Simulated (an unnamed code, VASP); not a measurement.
# Ru, level by level in two programs

```
CELL_PARAMETERS angstrom
2.65056 0.00000 0.00000
-1.32528 2.29546 0.00000
0.00000 0.00000 4.19449
ATOMIC_POSITIONS crystal
Ru 0.66667 0.33333 0.75000
Ru 0.33333 0.66667 0.25000
```

Single points on this cell with VASP 6.6.1 and the unnamed code. Each row is one pair of runs. Alike in all rows: spin: off; smearing: fermi-dirac, width 0.05 eV.

```tsv
level	k mesh	VASP's potentials, cutoff	unnamed code's potentials, cutoff	gap on the k mesh at the Fermi level (eV), VASP	gap on the k mesh at the Fermi level (eV), the unnamed code
r2SCANh	6 × 6 × 3	VASP PAW PBE potentials, release 64 (Ru_sv), 460 eV	unnamed-code PAW, 500 eV	none	none
HSE06	6 × 6 × 3	VASP PAW PBE potentials, release 64 (Ru_sv), 420 eV	unnamed-code PAW, 420 eV	none	none
r2SCAN+rVV10	11 × 11 × 6	VASP PAW PBE potentials, release 64 (Ru_sv), 620 eV	unnamed-code PAW, 500 eV	none	none
B3LYP5	6 × 6 × 3	VASP PAW PBE potentials, release 64 (Ru_sv), 420 eV	unnamed-code PAW, 420 eV	none	none
r2SCAN0	6 × 6 × 3	VASP PAW PBE potentials, release 64 (Ru_pv), 520 eV	unnamed-code PAW, 500 eV	none	none
```

VASP's potentials hold 28 valence electrons a cell and the unnamed code's 32 in some rows, so a difference there can come from the potentials and not from the codes.

A gap of «none» marks a metal or a gap that the smearing closes.

The k mesh is coarse in some rows, so the values compare programs but aren't converged.

Wall times: HSE06 single point in the unnamed code, 4.5 s on 2 threads. Between them, the runs used 1 to 2 threads of various AMD EPYC, Arm Neoverse and Intel Xeon processors. The hosts were shared, so the times are rough. The unnamed code was a development build.
